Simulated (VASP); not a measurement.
# NiSb2 (Pnnm) in VASP: single point with PBE+U

Aim: the single point of NiSb2 with PBE+U.

Everything below comes from runs of VASP 6.6.1. Logs are shortened: lines on timing, memory, paths and dates and some standing lists are left out, and cuts for length are marked.

### 1 The cell of the first run

It takes space group Pnnm (No. 58, orthorhombic). Conventional cell: a = 5.184 Å, b = 6.318 Å, c = 3.481 Å, α = 90.00°, β = 90.00°, γ = 90.00°. Ni (site symmetry 2/m) has 6 Sb at 2.44 to 2.54 Å within 3.2 Å. Within 3.2 Å of Sb (site symmetry m) lie 3 Ni at 2.44 to 2.54 Å and 1 Sb at 2.88 Å.

### 2 Single point, PBE+U

INCAR reads:

```
SYSTEM = NiSb2
PREC = Accurate
ENCUT = 520
EDIFF = 1E-7
ISMEAR = -1
SIGMA = 0.1
LREAL = .False.
LASPH = .True.
NELM = 150
ALGO = Normal
ISIF = 2
LWAVE = .False.
LCHARG = .True.
LMAXMIX = 4
LDAU = .True.
LDAUTYPE = 2
LDAUL = 2 -1
LDAUU = 2.2 0
LDAUJ = 0 0
LDAUPRINT = 1
GGA = PE
LELF = .True.
LVHAR = .True.
NBANDS = 29
```

KPOINTS reads:

```
regular mesh
0
Gamma
  6 5 8
  0 0 0
```

POSCAR reads:

```
NiSb2
1.0
    5.1837000000      0.0000000000      0.0000000000
    0.0000000000      6.3184000000      0.0000000000
    0.0000000000      0.0000000000      3.4808000000
Ni Sb
2 4
Direct
    0.0000000000      0.0000000000      0.0000000000
    0.5000000000      0.5000000000      0.5000000000
    0.2189000000      0.3593000000      0.0000000000
    0.7811000000      0.6407000000      0.0000000000
    0.7189000000      0.1407000000      0.5000000000
    0.2811000000      0.8593000000      0.5000000000
```

Potentials or basis: VASP PAW PBE potentials, release 64 (Ni, Sb).

Command:

```
cat potpaw_PBE.64/Ni/POTCAR potpaw_PBE.64/Sb/POTCAR > POTCAR
mpirun -np 1 vasp_std > vasp.out
```

OUTCAR:

```text
SYSTEM = NiSb2
   PREC = Accurate
   ENCUT = 520
   EDIFF = 1E-7
   ISMEAR = -1
   LREAL = .False.
   LASPH = .True.
   NELM = 150
   ISIF = 2
   GGA = PE

 ion  position               nearest neighbor table
   1  0.000  0.000  0.000-   5 2.44   6 2.44   5 2.44   6 2.44   3 2.54   4 2.54
   2  0.500  0.500  0.500-   3 2.44   4 2.44   3 2.44   4 2.44   5 2.54   6 2.54
   3  0.219  0.359  0.000-   2 2.44   2 2.44   1 2.54   4 2.88   4 3.41   5 3.41   5 3.41   5 3.41
                             5 3.41   6 3.62   6 3.62   6 3.62   6 3.62
   4  0.781  0.641  0.000-   2 2.44   2 2.44   1 2.54   3 2.88   3 3.41   6 3.41   6 3.41   6 3.41
                             6 3.41   5 3.62   5 3.62   5 3.62   5 3.62
   5  0.719  0.141  0.500-   1 2.44   1 2.44   2 2.54   6 2.88   6 3.41   3 3.41   3 3.41   3 3.41
                             3 3.41   4 3.62   4 3.62   4 3.62   4 3.62
   6  0.281  0.859  0.500-   1 2.44   1 2.44   2 2.54   5 2.88   5 3.41   4 3.41   4 3.41   4 3.41
                             4 3.41   3 3.62   3 3.62   3 3.62   3 3.62

  LATTYP: Found a simple orthorhombic cell.
 ALAT       =     3.4808000000
 B/A-ratio  =     1.4892266146
 C/A-ratio  =     1.8152148931

  Lattice vectors:

 A1 = (   0.0000000000,   0.0000000000,   3.4808000000)
 A2 = (   5.1837000000,   0.0000000000,   0.0000000000)
 A3 = (   0.0000000000,   6.3184000000,   0.0000000000)

Analysis of symmetry for initial positions (statically):
=====================================================================
 Subroutine PRICEL returns:
 Original cell was already a primitive cell.

 Routine SETGRP: Setting up the symmetry group for a
 simple orthorhombic supercell.

 Subroutine GETGRP returns: Found  8 space group operations
 (whereof  4 operations were pure point group operations)
 out of a pool of  8 trial point group operations.

The static configuration has the point symmetry C_2h.
 The point group associated with its full space group is D_2h.

Analysis of symmetry for dynamics (positions and initial velocities):
=====================================================================
[... 209 lines left out ...]
  0.0000  0.8706  0.0000 -0.0407  0.0000
 -0.0294  0.0000  0.9005  0.0000 -0.0242
  0.0000 -0.0407  0.0000  0.8263  0.0000
 -0.0346  0.0000 -0.0242  0.0000  0.8809

 occupancies and eigenvectors

  o =  0.8021  v =  0.0000  0.5108  0.0000  0.8597  0.0000  0.0000  0.0000  0.0000  0.0000  0.0000      0.0000  0.0000  0.0000  0.0000  0.0000  0.0000  0.0000  0.0000  0.0000  0.0000
  o =  0.8021  v =  0.0000  0.0000  0.0000  0.0000  0.0000  0.0000  0.5108  0.0000  0.8597  0.0000      0.0000  0.0000  0.0000  0.0000  0.0000  0.0000  0.0000  0.0000  0.0000  0.0000
  o =  0.8047  v =  0.7984 -0.0000  0.3658 -0.0000  0.4783  0.0000  0.0000  0.0000  0.0000  0.0000      0.0000  0.0000  0.0000  0.0000  0.0000  0.0000  0.0000  0.0000  0.0000  0.0000
  o =  0.8047  v =  0.0000  0.0000  0.0000  0.0000  0.0000  0.7984 -0.0000  0.3658 -0.0000  0.4783      0.0000  0.0000  0.0000  0.0000  0.0000  0.0000  0.0000  0.0000  0.0000  0.0000
  o =  0.8947  v = -0.0000  0.8597  0.0000 -0.5108  0.0000  0.0000  0.0000  0.0000  0.0000  0.0000      0.0000  0.0000  0.0000  0.0000  0.0000  0.0000  0.0000  0.0000  0.0000  0.0000
  o =  0.8947  v =  0.0000  0.0000  0.0000  0.0000  0.0000 -0.0000  0.8597  0.0000 -0.5108  0.0000      0.0000  0.0000  0.0000  0.0000  0.0000  0.0000  0.0000  0.0000  0.0000  0.0000
  o =  0.8982  v =  0.0000  0.0000  0.0000  0.0000  0.0000 -0.5889 -0.0000  0.3089  0.0000  0.7468      0.0000  0.0000  0.0000  0.0000  0.0000  0.0000  0.0000  0.0000  0.0000  0.0000
  o =  0.8982  v = -0.5889 -0.0000  0.3089  0.0000  0.7468  0.0000  0.0000  0.0000  0.0000  0.0000      0.0000  0.0000  0.0000  0.0000  0.0000  0.0000  0.0000  0.0000  0.0000  0.0000
  o =  0.9175  v =  0.1254 -0.0000 -0.8779  0.0000  0.4621  0.0000  0.0000  0.0000  0.0000  0.0000      0.0000  0.0000  0.0000  0.0000  0.0000  0.0000  0.0000  0.0000  0.0000  0.0000
  o =  0.9175  v =  0.0000  0.0000  0.0000  0.0000  0.0000  0.1254 -0.0000 -0.8779  0.0000  0.4621      0.0000  0.0000  0.0000  0.0000  0.0000  0.0000  0.0000  0.0000  0.0000  0.0000

 number of electron      39.9999987 magnetization

 Free energy of the ion-electron system (eV)
  ---------------------------------------------------
  ext. energy  EPLUGINS =         0.00000000
  ---------------------------------------------------
  free energy    TOTEN  =       -25.21263846 eV

  energy without entropy =      -25.12410007  energy(sigma->0) =      -25.16836927

 E-fermi :  10.3462     XC(G=0): -11.2359

 val. band max:       10.3290051837   @ k =   0.3333   0.4000   0.1250
 cond. band min:      10.3486844773   @ k =   0.0000   0.0000   0.3750
 fundamental gap:      0.0196792936
 Fermi energy:        10.3461622839

 k-point     1 :       0.0000    0.0000    0.0000
  band No.  band energies     occupation
      1      -3.1932      2.00000
      2       0.1025      2.00000
      3       0.3080      2.00000
      4       1.6037      2.00000
      5       3.5689      2.00000
      6       5.0839      2.00000
[... 757 lines left out ...]
     28      16.9911      0.00000
     29      17.3053      0.00000

 [... further k-points ...]

------------------------ aborting loop because EDIFF is reached ----------------------------------------

  FORCE on cell =-STRESS in cart. coord.  units (eV):
  Direction    XX          YY          ZZ          XY          YZ          ZX
  --------------------------------------------------------------------------------------
  -------------------------------------------------------------------------------------
  Total       10.7201814      5.4565165     14.2370703      0.0000000      0.0000000      0.0000000
  in kB      150.6560822     76.6831613    200.0806845      0.0000000      0.0000000      0.0000000
  external PRESSURE =     142.4733093 kB  Pullay stress =       0.0000000 kB

 VOLUME and BASIS-vectors are now :
 -----------------------------------------------------------------------------
  energy-cutoff  :      520.00
  volume of cell :      114.01
      direct lattice vectors                 reciprocal lattice vectors
     5.183700000  0.000000000  0.000000000     0.192912398  0.000000000  0.000000000
     0.000000000  6.318400000  0.000000000     0.000000000  0.158267916  0.000000000
     0.000000000  0.000000000  3.480800000     0.000000000  0.000000000  0.287290278

 POSITION                                       TOTAL-FORCE (eV/Angst)
 -----------------------------------------------------------------------------------
      0.00000      0.00000      0.00000        -0.000000      0.000000      0.000000
      2.59185      3.15920      1.74040        -0.000000      0.000000      0.000000
      1.13471      2.27020      0.00000        -0.812831     -0.382683      0.000000
      4.04899      4.04820      0.00000         0.812831      0.382683      0.000000
      3.72656      0.88900      1.74040        -0.812831      0.382683      0.000000
      1.45714      5.42940      1.74040         0.812831     -0.382683      0.000000
 -----------------------------------------------------------------------------------
    total drift:                               -0.000000      0.000000     -0.000000

  FREE ENERGIE OF THE ION-ELECTRON SYSTEM (eV)
  ---------------------------------------------------
  free  energy   TOTEN  =       -25.2126384638 eV

  energy  without entropy=      -25.1241000701  energy(sigma->0) =      -25.16836927
```

OSZICAR:

```text
N       E                     dE             d eps       ncg     rms          rms(c)
DAV:   1     0.253272618716E+03    0.25327E+03   -0.15598E+04  3480   0.131E+03
DAV:   2    -0.727074970653E+01   -0.26054E+03   -0.25224E+03  3755   0.296E+02
DAV:   3    -0.258611714179E+02   -0.18590E+02   -0.18125E+02  4113   0.934E+01
DAV:   4    -0.263048539610E+02   -0.44368E+00   -0.44224E+00  3876   0.140E+01
DAV:   5    -0.263166172794E+02   -0.11763E-01   -0.11762E-01  4763   0.243E+00    0.132E+01
DAV:   6    -0.278419030811E+02   -0.15253E+01   -0.18999E+01  3884   0.766E+01    0.138E+01
DAV:   7    -0.252709557485E+02    0.25709E+01   -0.80954E+00  4204   0.585E+01    0.459E+00
DAV:   8    -0.252766734230E+02   -0.57177E-02   -0.88996E-01  4107   0.539E+00    0.269E+00
DAV:   9    -0.252122681497E+02    0.64405E-01   -0.30429E-01  3905   0.967E+00    0.443E-01
DAV:  10    -0.252125114007E+02   -0.24325E-03   -0.22061E-02  3960   0.145E+00    0.164E-01
DAV:  11    -0.252126205573E+02   -0.10916E-03   -0.99582E-04  4399   0.212E-01    0.658E-02
DAV:  12    -0.252126450387E+02   -0.24481E-04   -0.10005E-04  3983   0.771E-02    0.376E-02
DAV:  13    -0.252126396758E+02    0.53628E-05   -0.14758E-05  4724   0.546E-02    0.717E-03
DAV:  14    -0.252126385308E+02    0.11450E-05   -0.27691E-06  5327   0.130E-02    0.272E-03
DAV:  15    -0.252126384638E+02    0.66972E-07   -0.17763E-07  2535   0.466E-03
   1 F= -.25212638E+02 E0= -.25168369E+02  d E =-.885384E-01
```

stdout:

```text
POSCAR found type information on POSCAR NiSb
 POSCAR found :  2 types and       6 ions
 scaLAPACK will be used
 LDA part: xc-table for (Slater+PW92), standard interpolation
 POSCAR, INCAR and KPOINTS ok, starting setup
 FFT: planning ... GRIDC
 FFT: planning ... GRID_SOFT
 FFT: planning ... GRID
 WAVECAR not read
 entering main loop
```

Run time: 2.8 min. Hardware: 1 thread of Intel Xeon Platinum 8488C (Sapphire Rapids), shared host; peak memory 0.33 GiB.

Results:

```
Free energy            : -25.2126 eV
Pressure               : 14.2 GPa
Largest force          : 0.898 eV/Å
Band gap on the k mesh : zero (bands 20 and 21 overlap by 2.28 eV)
```

Forces in eV/Å, atoms in the order of the input:
```
Ni   0.000  0.000  0.000
Ni   0.000  0.000  0.000
Sb  -0.813 -0.383  0.000
Sb   0.813  0.383  0.000
Sb  -0.813  0.383  0.000
Sb   0.813 -0.383  0.000
```

Stress tensor (GPa, compression positive):
```
15.07  0.00  0.00
 0.00  7.67  0.00
 0.00  0.00 20.01
```

Eigenvalues of the final occupation matrices:
| site | spin | trace | eigenvalues |
| --- | --- | --- | --- |
| site 1 d | 1 | 4.32 | 0.80 0.80 0.89 0.90 0.92 |
| site 1 d | 2 | 4.32 | 0.80 0.80 0.89 0.90 0.92 |
| site 2 d | 1 | 4.32 | 0.80 0.80 0.89 0.90 0.92 |
| site 2 d | 2 | 4.32 | 0.80 0.80 0.89 0.90 0.92 |

Caveat: the cell stands under pressure; spin-orbit coupling is left out, which moves the levels of the heavy elements; U without spin polarisation on a metal has little footing; the U is typed as a test and isn't derived for this compound.
